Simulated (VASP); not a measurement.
## Tl: single point with r2SCAN

The system is Tl.

```
CELL_PARAMETERS angstrom
3.97488 0.00000 0.00000
0.00000 3.97488 0.00000
0.00000 0.00000 3.80476
ATOMIC_POSITIONS crystal
Tl 0.00000 0.00000 0.00000
Tl 0.50000 0.50000 0.50000
```

This cell differs from its parent crystal: biaxial strain in the a-b plane: +1.5 %, then relaxed in part.

| Item | Value |
| --- | --- |
| Program | VASP 6.6.1 |
| Task | single point |
| Functional | r2SCAN |
| Potentials or basis | VASP PAW PBE potentials, release 64 (Tl_d) |
| Cutoff | 520 eV |
| k mesh | 14 × 14 × 14 |
| Occupations | gaussian, width 0.1 eV |
| Spin | no spin polarisation |

```json
{
  "Pressure": "-0.1 GPa",
  "Band gap on the k mesh": "zero (bands 13 and 14 overlap by 6.48 eV)"
}
```

Stress tensor (GPa, compression positive):
```
-0.14  0.00  0.00
 0.00 -0.14  0.00
 0.00  0.00 -0.02
```

Levels at points of the mesh, in eV from the Fermi level:
```csv
k point,band 10,band 11,band 12,band 13,band 14,band 15,band 16,band 17
"(0.00, 0.00, 0.00)",-11.64,-10.18,-2.11,1.14,1.14,1.99,6.48,7.04
"(0.50, 0.00, 0.00)",-11.94,-7.44,-7.44,3.75,3.75,4.48,4.48,5.29
"(0.50, 0.50, 0.00)",-11.59,-5.55,-5.55,-2.73,-2.73,6.12,6.12,7.77
"(0.00, 0.00, 0.50)",-11.96,-7.17,-7.17,3.32,3.32,4.72,4.72,4.72
"(0.50, 0.00, 0.50)",-11.58,-5.28,-5.28,-2.60,-2.60,5.53,5.53,7.01
"(0.50, 0.50, 0.50)",-11.83,-4.60,-4.60,0.61,0.61,0.87,0.87,0.87
```

Run time: 14 min on 1 thread of Intel(R) Xeon(R) Platinum 8259CL CPU @ 2.50GHz (Skylake/Cascade Lake) (shared host), peak memory 0.37 GiB.

Caveat: the cell differs from its parent crystal (biaxial strain in the a-b plane: +1.5 %, then relaxed in part); the PAW data sets were made with another functional, which shifts forces and pressure a little; spin-orbit coupling is left out, which moves the levels of the heavy elements.
